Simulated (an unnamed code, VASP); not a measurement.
Given: the input of a run of the unnamed code on Al.

Contents of input.yaml:

```yaml
crystal:
  lattice:
    - [4.54673, 0.0, 0.0]
    - [-2.27337, 3.93758, 0.0]
    - [0.0, 0.0, 2.75393]
  atoms:
    - { symbol: Al, position: [0.333143, 0.660468, 0.490295] }
    - { symbol: Al, position: [0.666874, 0.345611, 0.507218] }
hamiltonian:
  xc: pbe
  pseudopotentials: { kind: paw, paw: { folder: soft_1 } }
kpoints:
  mp_grid: { grid: [7, 7, 10] }
scf:
  occupations: { method: fermi_dirac, width: 0.05 }
output:
  forces: true
  stress: true
  eigenvalues: true
```

Potentials or basis: unnamed-code PAW soft_1.

Run with:

```console
$ dft run input.yaml --threads 1 --pin off --max-ram 3584MiB --backend cpu --events-out ev --progress --plain --runs-dir out
```

Question: Set up the same calculation for VASP 6.6.1. Potentials there: VASP PAW PBE potentials, release 64 (Al).

Answer: As run (the cutoff follows the program's own potentials):

INCAR

```
SYSTEM = Al
PREC = Accurate
ENCUT = 520
EDIFF = 1E-6
ISMEAR = -1
SIGMA = 0.05
LREAL = .FALSE.
LASPH = .TRUE.
NELM = 80
ALGO = Normal
ISIF = 2
LWAVE = .FALSE.
LCHARG = .TRUE.
GGA = PE
LELF = .TRUE.
LVHAR = .TRUE.
NBANDS = 10
```

Contents of KPOINTS:

```
regular mesh
0
G
  7 7 10
  0 0 0
```

File POSCAR:

```
Al
1.0
    4.5467300000      0.0000000000      0.0000000000
   -2.2733700000      3.9375800000      0.0000000000
    0.0000000000      0.0000000000      2.7539300000
Al
2
Direct
    0.3331430000      0.6604680000      0.4902950000
    0.6668740000      0.3456110000      0.5072180000
```

Potentials or basis: VASP PAW PBE potentials, release 64 (Al).

The run is started by

```bash
$ cat potpaw_PBE.64/Al/POTCAR > POTCAR
$ mpirun -np 1 vasp_std > vasp.out
```

Both were run:

|  | VASP | unnamed code | unnamed code less VASP |
| --- | --- | --- | --- |
| gap on the k mesh at the Fermi level (eV) | none | none | - |
| pressure (GPa) | 0.1 | 0.1 | +0.01 |
| traceless stress, the component that is largest in VASP (GPa) | 1.82 | 1.83 | +0.005 |
| rms of the force components (eV/Å) | 0.286 | 0.285 | -0.0003 |

Atom by atom the forces differ by 0.000 eV/Å (rms over components). A gap of «none» marks a metal or a gap that the smearing closes. The functional is the same, so the differences come from potentials, cutoffs and numerics.

Time and hardware:

- unnamed code: 4 s of wall time on 1 thread of an Intel Xeon at 2.3 GHz, started by `dft run input.yaml --threads 1 --pin off --max-ram 3584MiB --backend cpu --events-out ev --progress --plain --runs-dir out`.

Each time is that of a single run on a shared host, so it is rough. A time includes anything else that the run computed. The unnamed code was a development build.
